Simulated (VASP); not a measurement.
A run of VASP 6.6.1:

The input POSCAR:

```
SrCl2
1.0
    4.4072489055      0.0000000000      0.0000000000
   -2.2036244528      3.8167895130      0.0000000000
    0.0000000000      0.0000000000      5.5960650195
Sr Cl
1 2
Direct
    0.0000000000      0.0000000000      0.0000000000
    0.3333333333      0.6666666667      0.2486950203
    0.6666666667      0.3333333333      0.7513049797
```

The input INCAR.step1:

```
SYSTEM = SrCl2
ALGO     = Normal         ! electronic algorithm
EDIFF    = 1E-5           ! SCF threshold, eV
ENCUT    = 520            ! plane-wave cutoff, eV
GGA      = PE             ! functional
ISIF     = 2              ! what is computed and relaxed
ISMEAR   = 0              ! smearing method
LASPH    = .True.         ! aspherical terms in the spheres
LREAL    = .False.        ! projectors in reciprocal space
LWAVE    = .True.         ! write WAVECAR
NBANDS   = 19             ! bands
NELM     = 80             ! most SCF steps
PREC     = Accurate       ! precision mode
SIGMA    = 0.01           ! smearing width, eV
```

The input INCAR.step2:

```
SYSTEM = SrCl2
ALGO     = Normal         ! electronic algorithm
EDIFF    = 1E-7           ! SCF threshold, eV
ENCUT    = 520            ! plane-wave cutoff, eV
GGA      = PE             ! functional
HFSCREEN = 0.2079         ! screening, 1/A
ISIF     = 2              ! what is computed and relaxed
ISMEAR   = 0              ! smearing method
ISTART   = 1            
LASPH    = .True.         ! aspherical terms in the spheres
LCHARG   = .True.         ! write CHGCAR
LELF     = .True.         ! ELF
LHFCALC  = .True.         ! exact exchange
LREAL    = .False.        ! projectors in reciprocal space
LVHAR    = .True.       
LWAVE    = .False.        ! write WAVECAR
NBANDS   = 19             ! bands
NELM     = 80             ! most SCF steps
PREC     = Accurate       ! precision mode
PRECFOCK = Normal       
SIGMA    = 0.01           ! smearing width, eV
```

File KPOINTS:

```
k-points
0
Gamma
  6 6 2
  0 0 0
```

Potentials or basis: VASP PAW PBE potentials, release 64 (Sr_sv, Cl).

Run with:

```bash
$ cat potpaw_PBE.64/Sr_sv/POTCAR potpaw_PBE.64/Cl/POTCAR > POTCAR
$ cp INCAR.step1 INCAR
$ mpirun -np 1 vasp_std > vasp.out
$ cp INCAR.step2 INCAR
$ mpirun -np 1 vasp_std > vasp.out
```

Hardware: 1 thread of Intel(R) Xeon(R) Platinum 8375C CPU @ 2.90GHz (Ice Lake), with other jobs on the host.

Question: Estimate the wall time of this run.

Answer: It took 43 min on 1 thread of Intel(R) Xeon(R) Platinum 8375C CPU @ 2.90GHz (Ice Lake) (shared host), peak memory 0.35 GiB. Counts: k points 14.
